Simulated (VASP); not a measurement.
Wanted: the native input for a VASP 6.6.1 run.

```
Task                   : relaxation of cell and atoms
Functional             : PBE
Potentials or basis    : VASP PAW PBE potentials, release 64 (Li_sv, Zr_sv, O)
Cutoff                 : 750 eV
k mesh                 : 3 × 3 × 3
Occupations            : gaussian, width 0.15 eV
Spin                   : no spin polarisation
Dipole correction      : no
Further INCAR settings : ALGO = Normal; EDIFF = 1e-07; IBRION = 2; EDIFFG = -0.08; NSW = 36; ISIF = 3
```

The structure of Li4ZrO3 lies in POSCAR:

```
Li4ZrO3
1.0
   -3.0116219500      3.0116219500      3.0116219500
    3.0116219500     -3.0116219500      3.0116219500
    3.0116219500      3.0116219500     -3.0116219500
Li Zr O
4 1 3
Direct
    0.5000000000      0.5000000000      0.5000000000
    0.0000000000      0.0000000000      0.5000000000
    0.0000000000      0.5000000000      0.0000000000
    0.5000000000      0.0000000000      0.0000000000
    0.0000000000      0.0000000000      0.0000000000
    0.0000000000      0.5000000000      0.5000000000
    0.5000000000      0.0000000000      0.5000000000
    0.5000000000      0.5000000000      0.0000000000
```

The cell was generated, and may not be a known phase.

One way to write it, as run:

INCAR

```
PREC = Accurate ; ENCUT = 750
EDIFF = 1E-7 ; ISMEAR = 0
SIGMA = 0.15 ; LREAL = False
LASPH = True ; NELM = 120
ALGO = Normal ; ISIF = 3
LWAVE = False ; LCHARG = False
GGA = PE ; IBRION = 2
NSW = 36 ; EDIFFG = -0.08
GGA_COMPAT = False ; NELMIN = 4
```

KPOINTS

```
regular mesh
0
Gamma
  3 3 3
```

Potentials or basis: VASP PAW PBE potentials, release 64 (Li_sv, Zr_sv, O).

Run with:

```bash
$ cat potpaw_PBE.64/Li_sv/POTCAR potpaw_PBE.64/Zr_sv/POTCAR potpaw_PBE.64/O/POTCAR > POTCAR
$ mpirun -np 1 vasp_std > vasp.out
```

Results of the run:

```json
{
  "Relaxed volume": "9.36 Å³/atom",
  "Relaxed cell": "a = 4.599 Å, b = 4.599 Å, c = 4.599 Å, α = 109.47°, β = 109.47°, γ = 109.47°",
  "Space group after relaxing (to 0.1 Å)": "Im-3m (No. 229)",
  "Energy gained by relaxing": "213.3 meV/atom",
  "Ionic steps": "4",
  "Pressure after relaxing": "1.2 GPa",
  "Band gap on the k mesh": "zero (bands 21 and 22 overlap by 0.24 eV)"
}
```

Caveat: the k points lie up to 0.56 Å⁻¹ apart in the final cell; the volume moved by over 15 % at a fixed basis, so the end points are rough.

Wall time 2.6 min on 1 thread of Intel(R) Xeon(R) Processor (Emerald Rapids) (shared host), peak memory 0.35 GiB.
